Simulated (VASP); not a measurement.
Crystal: MnO2.

```
Mn O
1.0
     4.40042    0.00000    0.00000
     0.00000    4.40042    0.00000
     0.00000    0.00000    2.86708
Mn O
2 4
Cartesian
  2.2002 2.2002 1.4335
  0.0000 0.0000 0.0000
  3.5420 0.8585 1.4335
  3.0587 3.0587 0.0000
  0.8585 3.5420 1.4335
  1.3418 1.3418 0.0000
```

Base run:

| Quantity | Value |
| --- | --- |
| Program | VASP 6.6.1 |
| Functional | PBEsol |
| Potentials or basis | VASP PAW PBE potentials, release 64 (Mn_pv, O) |
| Cutoff | 520 eV |
| k mesh | 6 × 6 × 9 |
| Occupations | fermi-dirac, width 0.05 eV |
| Spin | collinear spin, antiferromagnetic start |
| Starting moments | [4.0, -4.0, 0.0, 0.0, 0.0, 0.0] μB |

Its results: band gap on the k mesh zero (filled and empty bands overlap); pressure -5.6 GPa; net moment 0.00 μB per cell; site moments Mn +2.47, -2.47; O -0.05, +0.05 (each value once) μB; largest force 0.090 eV/Å.

Question: The run is repeated on the same cell with these changes: spin from collinear spin, antiferromagnetic start to collinear spin, ferromagnetic start; moments at the start from [4.0, -4.0, 0.0, 0.0, 0.0, 0.0] to [5.5, 5.5, 0.0, 0.0, 0.0, 0.0]. What comes out?

Answer: Band gap on the k mesh zero (filled and empty bands overlap); pressure -2.2 GPa; net moment 5.97 μB per cell; site moments Mn +2.68; O +0.09 μB; largest force 0.042 eV/Å.

Caveats: the PAW data sets were made with another functional, which shifts forces and pressure a little; semilocal functionals often make such compounds metallic where correlation or magnetic order opens a gap, which also shifts bond lengths; the cell stands under tension (at least some runs); the run started ferromagnetic, and an antiferromagnetic order may lie lower in energy (at least some runs).

Of two timed runs behind this (PBEsol single point; inputs of 6 atoms), the shorter needed 1.7 min of wall time and the longer 3.2 min, on one MPI rank of AMD EPYC 7R13 or Intel Xeon 6975P-C (Granite Rapids). Launch command: `mpirun -np 1 vasp_std > vasp.out`. The hosts were shared with other jobs.
